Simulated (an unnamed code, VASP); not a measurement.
# MgW in VASP and in the unnamed code

File INCAR:

```
SYSTEM = MgW
PREC = Accurate
ENCUT = 600
EDIFF = 1E-6
ISMEAR = 0
SIGMA = 0.1
LREAL = .False.
LASPH = .True.
NELM = 100
ALGO = Fast
ISIF = 3
LWAVE = .False.
LCHARG = .False.
GGA = PE
IBRION = 2
NSW = 90
EDIFFG = -0.04
```

KPOINTS

```
regular mesh
0
Gamma
  4 4 4
  0 0 0
```

File POSCAR:

```
MgW
1.0
    4.6800000000      0.0000000000      0.0000000000
    0.0000000000      5.6600000000      0.0000000000
   -0.0283400000      0.0000000000      4.9199200000
Mg W
2 2
Direct
    0.5000000000      0.3200000000      0.7500000000
    0.5000000000      0.6800000000      0.2500000000
    0.0000000000      0.8180000000      0.7500000000
    0.0000000000      0.1820000000      0.2500000000
```

Input for the unnamed code:

```yaml
crystal:
  lattice:
    - [4.68, 0.0, 0.0]
    - [0.0, 5.66, 0.0]
    - [-0.02834, 0.0, 4.91992]
  atoms:
    - { symbol: Mg, position: [0.5, 0.32, 0.75] }
    - { symbol: Mg, position: [0.5, 0.68, 0.25] }
    - { symbol: W, position: [0.0, 0.818, 0.75] }
    - { symbol: W, position: [0.0, 0.182, 0.25] }
basis:
  ecutwfc: 420
kpoints:
  mp_grid: { grid: [4, 4, 4] }
hamiltonian:
  xc: pbe
scf:
  occupations: { method: gaussian, width: 0.1 }
  lower_state_search: "off"
output:
  forces: true
  stress: true
  eigenvalues: true
relax:
  adjacent_minimum: "off"
  f_tol: 0.04
  max_steps: 70
  cell: { stress_tol: 0.4 }
```

Alike in both runs: task relaxation of cell and atoms; functional PBE; k mesh 4 × 4 × 4; occupations gaussian, width 0.1 eV; no spin polarisation.

|  | VASP | unnamed code |
| --- | --- | --- |
| version | VASP 6.6.1 | unnamed code |
| potentials or method | VASP PAW PBE potentials, release 64 (Mg, W_sv) | scalar-relativistic, plane waves, PAW |
| plane-wave cutoff (eV) | 600 | 420 |
| valence electrons in the cell | 32 | 48 |

The unnamed code gave:

| Item | Value |
| --- | --- |
| gap on the k mesh at the Fermi level, each at its own relaxed structure (eV) | none |
| relaxed volume (Å³/atom) | 17.16 |
| relaxed length of the cell vector where the two differ most in proportion (Å) | 3.153 |

Question: Estimate VASP's values.

Answer: gap on the k mesh at the Fermi level, each at its own relaxed structure (eV): none; relaxed volume (Å³/atom): 17.12; relaxed length of the cell vector where the two differ most in proportion (Å): 3.321.

A gap of «none» marks a metal or a gap that the smearing closes. One of these differences is far larger than is usual between the two programs; its cause wasn't traced. VASP's potentials hold 32 valence electrons a cell and the unnamed code's 48, so a difference there can come from the potentials and not from the codes.

Neither program's run includes spin-orbit coupling. Noted on VASP's run: the volume moved by over 15 %.

Run times:

|  | VASP | unnamed code |
| --- | --- | --- |
| wall time | not given | 105 s |
| run on | 1 core | 1 thread |
| processor | Intel Xeon Platinum 8259CL (Skylake/Cascade Lake) | Arm Neoverse V2 |
| launch command | `mpirun -np 1 vasp_std > vasp.out` | `dft run input.yaml --threads 1 --pin off --max-ram 2560MiB --backend cpu --events-out ev --progress --plain --runs-dir out` |

Each run was timed once on a shared host, so it is rough. The unnamed code's time covers its whole relaxation, of 20 steps. The unnamed code was a development build.
